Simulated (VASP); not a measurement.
# Se in VASP: further runs, part 2 of 2

VASP 6.6.1. The steps go on from the part before.

## 4. Single point, LDA (28.18 Å³/atom)

This run uses another cell than the first one, of 28.18 Å³/atom.

The input, INCAR:

```
SYSTEM = Se
PREC = Accurate ; ENCUT = 520
EDIFF = 1E-6 ; ISMEAR = -1
SIGMA = 0.03 ; LREAL = .FALSE.
LASPH = .TRUE. ; NELM = 80
ALGO = Normal ; ISIF = 2
LWAVE = .FALSE. ; LCHARG = .FALSE.
NBANDS = 16
```

The input, KPOINTS:

```
Automatic mesh
0
G
  8 8 6
  0 0 0
```

The input, POSCAR:

```
Se
1.0
    4.4124811141      0.0000000000      0.0000000000
   -2.2062405570      3.8213207385      0.0000000000
    0.0000000000      0.0000000000      5.0145818112
Se
3
Direct
    0.2170000000      0.0000000000      0.1666666667
    0.0000000000      0.2170000000      0.8333333333
    0.7830000000      0.7830000000      0.5000000000
```

Potentials or basis: VASP PAW LDA potentials, release 64 (Se).

The run is started by

```bash
> cat potpaw_LDA.64/Se/POTCAR > POTCAR
> mpirun -np 1 vasp_std > vasp.out
```

OUTCAR:

```text
SYSTEM = Se
   PREC = Accurate
   ENCUT = 520
   EDIFF = 1E-6
   ISMEAR = -1
   LREAL = .FALSE.
   LASPH = .TRUE.
   NELM = 80
   ISIF = 2

 ion  position               nearest neighbor table
   1  0.217  0.000  0.167-   3 2.35   2 2.35
   2  0.000  0.217  0.833-   3 2.35   1 2.35
   3  0.783  0.783  0.500-   2 2.35   1 2.35

  LATTYP: Found a hexagonal cell.
 ALAT       =     4.4124811141
 C/A-ratio  =     1.1364539998

  Lattice vectors:

 A1 = (   4.4124811141,   0.0000000000,   0.0000000000)
 A2 = (  -2.2062405570,   3.8213207385,   0.0000000000)
 A3 = (   0.0000000000,   0.0000000000,   5.0145818112)

Analysis of symmetry for initial positions (statically):
=====================================================================
 Subroutine PRICEL returns:
 Original cell was already a primitive cell.

 Routine SETGRP: Setting up the symmetry group for a
 hexagonal supercell.

 Subroutine GETGRP returns: Found  6 space group operations
 (whereof  2 operations were pure point group operations)
 out of a pool of 24 trial point group operations.

The static configuration has the point symmetry C_2 .
[... 161 lines left out ...]
  free energy    TOTEN  =       -12.26674638 eV

  energy without entropy =      -12.26674638  energy(sigma->0) =      -12.26674638

 E-fermi :   2.8116     XC(G=0):  -9.0185

 val. band max:        2.3295204980   @ k =   0.5000  -0.0000   0.5000
 cond. band min:       3.3050537384   @ k =   0.3750   0.2500   0.5000
 fundamental gap:      0.9755332404
 Fermi energy:         2.8115529253

 k-point     1 :       0.0000    0.0000    0.0000
  band No.  band energies     occupation
      1     -13.5083      2.00000
      2      -9.4183      2.00000
      3      -9.4183      2.00000
      4      -1.5550      2.00000
      5      -1.5550      2.00000
      6      -1.2984      2.00000
[... 433 lines left out ...]
      3      -8.8134      2.00000
      4      -2.8368      2.00000
      5      -2.6006      2.00000
      6      -0.9322      2.00000
[... 8 lines left out ...]
     15      10.7689      0.00000
     16      11.7210      0.00000

 [... further k-points ...]
[... 5 lines left out ...]
  --------------------------------------------------------------------------------------
  -------------------------------------------------------------------------------------
  Total       -0.4871758     -0.4871758     -0.0872576     -0.0000000     -0.0000000      0.0000000
  in kB       -9.2313498     -9.2313498     -1.6534186     -0.0000000     -0.0000000      0.0000000
  external PRESSURE =      -6.7053727 kB  Pullay stress =       0.0000000 kB

 VOLUME and BASIS-vectors are now :
 -----------------------------------------------------------------------------
  energy-cutoff  :      520.00
  volume of cell :       84.55
      direct lattice vectors                 reciprocal lattice vectors
     4.412481114  0.000000000  0.000000000     0.226629865  0.130844814  0.000000000
    -2.206240557  3.821320738  0.000000000     0.000000000  0.261689627  0.000000000
     0.000000000  0.000000000  5.014581811     0.000000000  0.000000000  0.199418424

 POSITION                                       TOTAL-FORCE (eV/Angst)
 -----------------------------------------------------------------------------------
      0.95751      0.00000      0.83576         0.519641     -0.000000     -0.000000
     -0.47875      0.82923      4.17882        -0.259821      0.450023      0.000000
      1.72749      2.99209      2.50729        -0.259821     -0.450023      0.000000
 -----------------------------------------------------------------------------------
    total drift:                               -0.000000     -0.000001      0.000000

  FREE ENERGIE OF THE ION-ELECTRON SYSTEM (eV)
  ---------------------------------------------------
  free  energy   TOTEN  =       -12.2667463848 eV

  energy  without entropy=      -12.2667463824  energy(sigma->0) =      -12.26674638
```

Run time: 66 s. Hardware: 1 thread of Intel Xeon 6975P-C (Granite Rapids), shared host; peak memory 0.2 GiB.

Results:

```yaml
Free_energy: -12.2667 eV
Pressure: -0.7 GPa
Largest_force: 0.520 eV/Å
Band_gap_on_the_k_mesh: 0.98 eV (least direct gap 1.03 eV)
```

Forces in eV/Å, atoms in the order of the input:
```
Se   0.520  0.000  0.000
Se  -0.260  0.450  0.000
Se  -0.260 -0.450  0.000
```

Stress tensor (GPa, compression positive):
```
-0.92  0.00  0.00
 0.00 -0.92  0.00
 0.00  0.00 -0.17
```

## 5. Single point, LDA (28.73 Å³/atom)

This run uses another cell than the first one, of 28.73 Å³/atom.

The input, INCAR:

```
PREC = Accurate
ENCUT = 520
EDIFF = 1E-7
ISMEAR = -1
SIGMA = 0.03
LREAL = F
LASPH = T
NELM = 60
ALGO = Normal
ISIF = 2
LWAVE = F
LCHARG = F
NBANDS = 16
```

The input, KPOINTS:

```
Automatic mesh
0
Gamma
  8 8 6
```

The input, POSCAR:

```
Se
1.0
    4.4405868471      0.0000000000      0.0000000000
   -2.2202934236      3.8456610173      0.0000000000
    0.0000000000      0.0000000000      5.0465226839
Se
3
Direct
    0.2170000000      0.0000000000      0.1666666667
    0.0000000000      0.2170000000      0.8333333333
    0.7830000000      0.7830000000      0.5000000000
```

Potentials or basis: VASP PAW LDA potentials, release 64 (Se).

The run is started by

```bash
> cat potpaw_LDA.64/Se/POTCAR > POTCAR
> mpirun -np 1 vasp_std > vasp.out
```

OUTCAR:

```text
PREC = Accurate
   ENCUT = 520
   EDIFF = 1E-7
   ISMEAR = -1
   LREAL = F
   LASPH = T
   NELM = 60
   ISIF = 2

 ion  position               nearest neighbor table
   1  0.217  0.000  0.167-   3 2.37   2 2.37
   2  0.000  0.217  0.833-   3 2.37   1 2.37
   3  0.783  0.783  0.500-   1 2.37   2 2.37

  LATTYP: Found a hexagonal cell.
 ALAT       =     4.4405868471
 C/A-ratio  =     1.1364539998

  Lattice vectors:

 A1 = (   4.4405868471,   0.0000000000,   0.0000000000)
 A2 = (  -2.2202934236,   3.8456610173,   0.0000000000)
 A3 = (   0.0000000000,   0.0000000000,   5.0465226839)

Analysis of symmetry for initial positions (statically):
=====================================================================
 Subroutine PRICEL returns:
 Original cell was already a primitive cell.

 Routine SETGRP: Setting up the symmetry group for a
 hexagonal supercell.

 Subroutine GETGRP returns: Found  6 space group operations
 (whereof  2 operations were pure point group operations)
 out of a pool of 24 trial point group operations.

The static configuration has the point symmetry C_2 .
 The point group associated with its full space group is D_3 .

Analysis of symmetry for dynamics (positions and initial velocities):
=====================================================================
 Subroutine PRICEL returns:
 Original cell was already a primitive cell.

 Routine SETGRP: Setting up the symmetry group for a
 hexagonal supercell.

 Subroutine GETGRP returns: Found  6 space group operations
 (whereof  2 operations were pure point group operations)
 out of a pool of 24 trial point group operations.

The dynamic configuration has the point symmetry C_2 .
 The point group associated with its full space group is D_3 .

 Subroutine INISYM returns: Found  6 space group operations
 (whereof  2 operations are pure point group operations),
 and found     1 'primitive' translations

----------------------------------------------------------------------------------------

                                     Primitive cell

  volume of cell :      86.1794

  direct lattice vectors                    reciprocal lattice vectors
     4.440586847  0.000000000  0.000000000     0.225195461  0.130016660  0.000000000
    -2.220293424  3.845661017  0.000000000     0.000000000  0.260033319  0.000000000
     0.000000000  0.000000000  5.046522684     0.000000000  0.000000000  0.198156248

  length of vectors
     4.440586847  4.440586847  5.046522684     0.260033320  0.260033319  0.198156248

  position of ions in fractional coordinates (direct lattice)
     0.217000000  0.000000000  0.166666667
     0.000000000  0.217000000  0.833333333
     0.783000000  0.783000000  0.500000000

  ion indices of the primitive-cell ions
   primitive index   ion index
                 1           1
                 2           2
                 3           3

----------------------------------------------------------------------------------------

 KPOINTS: Automatic mesh

Automatic generation of k-mesh.
 Grid dimensions read from file:
 generate k-points for:    8    8    6

 Generating k-lattice:

  Cartesian coordinates                     Fractional coordinates (reciprocal lattice)
     0.028149433  0.016252082  0.000000000     0.125000000  0.000000000  0.000000000
     0.000000000  0.032504165  0.000000000     0.000000000  0.125000000  0.000000000
     0.000000000  0.000000000  0.033026041     0.000000000  0.000000000  0.166666667

  Length of vectors
     0.032504165  0.032504165  0.033026041

  Shift w.r.t. Gamma in fractional coordinates (k-lattice)
     0.000000000  0.000000000  0.000000000

 Subroutine IBZKPT returns following result:
 ===========================================

 Found     50 irreducible k-points:

 Following reciprocal coordinates:
            Coordinates               Weight
  0.000000  0.000000  0.000000      1.000000
  0.125000  0.000000  0.000000      6.000000
  0.250000  0.000000  0.000000      6.000000
  0.375000  0.000000  0.000000      6.000000
  0.500000  0.000000  0.000000      3.000000
  0.125000  0.125000  0.000000      6.000000
[... 16 lines left out ...]
 -0.125000  0.500000  0.166667     12.000000
  0.250000  0.250000  0.166667     12.000000
 [... further k-points ...]
   k-points           NKPTS =     50   k-points in BZ     NKDIM =     50   number of bands    NBANDS=     16
   number of dos      NEDOS =    301   number of ions     NIONS =      3
   total plane-waves  NPLWV =  51840
   dimension x,y,z NGX =    36 NGY =   36 NGZ =   40
   dimension x,y,z NGXF=    72 NGYF=   72 NGZF=   80
   ions per type =               3
   NGX,Y,Z   is equivalent  to a cutoff of  13.48, 13.48, 13.18 a.u.
   NGXF,Y,Z  is equivalent  to a cutoff of  26.96, 26.96, 26.35 a.u.
 SYSTEM =  unknown system
   PREC   = accura    normal or accurate (medium, high low for compatibility)
   ISTART =      0    job   : 0-new  1-cont  2-samecut
   ICHARG =      2    charge: 1-file 2-atom 10-const
   ISPIN  =      1    spin polarized calculation?
   LNONCOLLINEAR =      F non collinear calculations
   LSORBIT =      F    spin-orbit coupling
   LASPH  =      T    aspherical Exc in radial PAW
   ENCUT  =  520.0 eV  38.22 Ry    6.18 a.u.   8.26  8.26  9.38*2*pi/ulx,y,z
   NELM   =     60;   NELMIN=  2; NELMDL= -5     # of ELM steps
   EDIFF  = 0.1E-06   stopping-criterion for ELM
   LREAL  =      F    real-space projection
   EDIFFG = 0.1E-05   stopping-criterion for IOM
   NSW    =      0    number of steps for IOM
   IBRION =     -1    ionic relax: 0-MD 1-quasi-New 2-CG
   NFREE  =      0    steps in history (QN), initial steepest desc. (CG)
   ISIF   =      2    stress and relaxation
   ISYM   =      2    0-nonsym 1-usesym 2-fastsym
   POTIM  = 0.5000    time-step for ionic-motion
   TEBEG  =    0.0;   TEEND  =   0.0 temperature during run
   PSTRESS=    0.0 pullay stress
   NELECT =      18.0000    total number of electrons
   NUPDOWN=      -1.0000    fix difference up-down
   EMIN   =  10.00;   EMAX   =-10.00  energy-range for DOS
   EFERMI =   0.00;   METHOD = LEGACY
   ISMEAR =    -1;   SIGMA  =   0.03  broadening in eV -4-tet -1-fermi 0-gaus
   EFERMI_NEDOS =   21; number of points for ismear=-14 and -15
   IALGO  =     38    algorithm
   IMIX   =      4    mixing-type and parameters
     AMIX     =   0.40;   BMIX     =  1.00
     AMIX_MAG =   1.60;   BMIX_MAG =  1.00
  volume/ion in A,a.u.               =      28.73       193.86
  Fermi-wavevector in a.u.,A,eV,Ry     =   0.971325  1.835538 12.836713  0.943472
  Thomas-Fermi vector in A             =   2.101533
   LORBIT       =      0    0 simple, 1 ext, 2 COOP (PROOUT), +10 PAW based schemes
   GGA     = CA    functional components
   LHFCALC =     F    Hartree Fock is set to
   AEXX    =    0.0000 exact exchange contribution
   IVDW    =     0    specifies the selected vdW correction
   LEPSILON=     F    determine dielectric tensor
   LRPA    =     F    only Hartree local field effects (RPA)
 non-spin polarized calculation
  energy-cutoff  :      520.00
  volume of cell :       86.18
 maximum number of plane-waves:      2341
 NGX is ok and might be reduce to    36

 number of electron      18.0000000 magnetization

 Free energy of the ion-electron system (eV)
  ---------------------------------------------------
  ext. energy  EPLUGINS =         0.00000000
  ---------------------------------------------------
  free energy    TOTEN  =       -12.25489995 eV

  energy without entropy =      -12.25489995  energy(sigma->0) =      -12.25489995

 E-fermi :   2.6081     XC(G=0):  -8.9410

 val. band max:        2.1345285559   @ k =   0.5000   0.0000   0.5000
 cond. band min:       3.0920471268   @ k =   0.3750   0.2500   0.5000
 fundamental gap:      0.9575185709
 Fermi energy:         2.6081344515

 k-point     1 :       0.0000    0.0000    0.0000
  band No.  band energies     occupation
      1     -13.5452      2.00000
      2      -9.5595      2.00000
      3      -9.5595      2.00000
      4      -1.6910      2.00000
      5      -1.6910      2.00000
      6      -1.4017      2.00000
[... 8 lines left out ...]
     15       8.4833      0.00000
     16      10.4778      0.00000
[... 419 lines left out ...]
 k-point    24 :       0.2500    0.2500    0.1667
  band No.  band energies     occupation
      1     -13.0387      2.00000
      2     -10.5829      2.00000
      3      -8.9702      2.00000
      4      -2.9102      2.00000
      5      -2.6915      2.00000
      6      -1.0529      2.00000
[... 8 lines left out ...]
     15      10.5448      0.00000
     16      11.4963      0.00000

 [... further k-points ...]
[... 5 lines left out ...]
  --------------------------------------------------------------------------------------
  -------------------------------------------------------------------------------------
  Total       -0.9044715     -0.9044715     -0.8626798      0.0000000      0.0000000      0.0000000
  in kB      -16.8151931    -16.8151931    -16.0382361      0.0000000      0.0000000      0.0000000
  external PRESSURE =     -16.5562075 kB  Pullay stress =       0.0000000 kB

 VOLUME and BASIS-vectors are now :
 -----------------------------------------------------------------------------
  energy-cutoff  :      520.00
  volume of cell :       86.18
      direct lattice vectors                 reciprocal lattice vectors
     4.440586847  0.000000000  0.000000000     0.225195461  0.130016660  0.000000000
    -2.220293424  3.845661017  0.000000000     0.000000000  0.260033319  0.000000000
     0.000000000  0.000000000  5.046522684     0.000000000  0.000000000  0.198156248

 POSITION                                       TOTAL-FORCE (eV/Angst)
 -----------------------------------------------------------------------------------
      0.96361      0.00000      0.84109         0.312749      0.000000      0.000000
     -0.48180      0.83451      4.20544        -0.156374      0.270848     -0.000000
      1.73849      3.01115      2.52326        -0.156374     -0.270848     -0.000000
 -----------------------------------------------------------------------------------
    total drift:                               -0.000001     -0.000001      0.000000

  FREE ENERGIE OF THE ION-ELECTRON SYSTEM (eV)
  ---------------------------------------------------
  free  energy   TOTEN  =       -12.2548999514 eV

  energy  without entropy=      -12.2548999482  energy(sigma->0) =      -12.25489995
```

stdout:

```text
POSCAR found type information on POSCAR Se
 POSCAR found :  1 types and       3 ions
 scaLAPACK will be used
 LDA part: xc-table for (Slater(with rela. corr.)+CA(PZ))
 , standard interpolation
 POSCAR, INCAR and KPOINTS ok, starting setup
 FFT: planning ... GRIDC
 FFT: planning ... GRID_SOFT
 FFT: planning ... GRID
 WAVECAR not read
 entering main loop
```

Wall time 57 s (1 thread of Intel Xeon Platinum 8259CL at 2.50GHz (Skylake/Cascade Lake), shared host); peak memory 0.2 GiB.

Results:

```
Free energy            : -12.2549 eV
Pressure               : -1.7 GPa
Largest force          : 0.313 eV/Å
Band gap on the k mesh : 0.96 eV (least direct gap 1.01 eV)
```

Forces in eV/Å, atoms in the order of the input:
```
Se   0.313  0.000  0.000
Se  -0.156  0.271  0.000
Se  -0.156 -0.271  0.000
```

A k mesh can miss the band edges.

## 6. Summary

```csv
cell,gap on the mesh (eV),pressure (GPa),largest force (eV/Å)
"a = 4.355, b = 4.336, c = 4.950 Å, angles 89.8, 89.4, 119.6°, 3 atoms",0.99,1.6,1.04
"a = 4.384, b = 4.384, c = 4.982 Å, angles 90.0, 90.0, 120.0°, 3 atoms",0.99,0.4,0.74
"a = 4.412, b = 4.412, c = 5.015 Å, angles 90.0, 90.0, 120.0°, 3 atoms",0.98,-0.7,0.52
"a = 4.441, b = 4.441, c = 5.047 Å, angles 90.0, 90.0, 120.0°, 3 atoms",0.96,-1.7,0.31
```

Alike in all rows: task single point; level LDA; potentials or basis VASP PAW LDA potentials, release 64 (Se); no spin polarisation; k mesh 8 × 8 × 6; cutoff (eV) 520; smearing fermi-dirac 0.03 eV.

Caveats: forces of over 1 eV/Å act on the atoms, so gaps and moduli don't describe the material at rest (at least some runs).

Total energies depend on the potentials used, so only differences within one code and one set of settings carry meaning.
